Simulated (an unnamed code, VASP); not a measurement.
Two plane-wave programs on Zr3NbTe2

```
Zr Nb Te
1.0
     5.83401    0.00000    0.00000
    -2.91700    5.05240    0.00000
     0.00000    0.00000    4.79541
Zr Nb Te
3 1 2
Cartesian
  2.9170 0.0000 2.3977
  1.4585 2.5262 2.3977
  -1.4585 2.5262 2.3977
  0.0000 0.0000 0.0000
  0.0000 3.3683 0.0000
  2.9170 1.6841 0.0000
```

Change from the starting cell: species swapped into the LaB2Ir3 type (P6/mmm, No. 191).

Alike in both runs: functional PBE; k mesh 6 × 6 × 8; occupations gaussian, width 0.1 eV; no spin polarisation.

The unnamed code relaxed the structure, and its values are those at the end. VASP's run is a single point on that final structure, the one shown.

```csv
,VASP,unnamed code
version,VASP 6.6.1,unnamed code
potentials or method,"VASP PAW PBE potentials, release 64 (Zr_sv, Nb_sv, Te)","scalar-relativistic, plane waves, PAW"
plane-wave cutoff (eV),520,420
valence electrons in the cell,61,81
```

|  | VASP | unnamed code | unnamed code less VASP |
| --- | --- | --- | --- |
| gap on the k mesh at the Fermi level (eV) | none | none | - |
| pressure (GPa) | 0.0 | 0.0 | +0.01 |

A gap of «none» marks a metal or a gap that the smearing closes. VASP's potentials hold 61 valence electrons a cell and the unnamed code's 81, so a difference there can come from the potentials and not from the codes.

Spin-orbit coupling is off throughout.

Cost of the runs:

|  | unnamed code | VASP |
| --- | --- | --- |
| wall time | 34 s | not given |
| run on | 1 thread | 1 core |
| processor | Intel Xeon 6975P-C (Granite Rapids) | Intel Xeon Platinum 8175M (Skylake/Cascade Lake) |
| launch command | `dft run input.yaml --threads 1 --pin off --max-ram 2560MiB --backend cpu --events-out ev --progress --plain --runs-dir out` | `mpirun -np 1 vasp_std > vasp.out` |

Each time is that of a single run on a host shared with other jobs, which can slow it. The unnamed code's time covers its whole relaxation, of 4 steps. The unnamed code was a development build. These times show the scale of the cost.
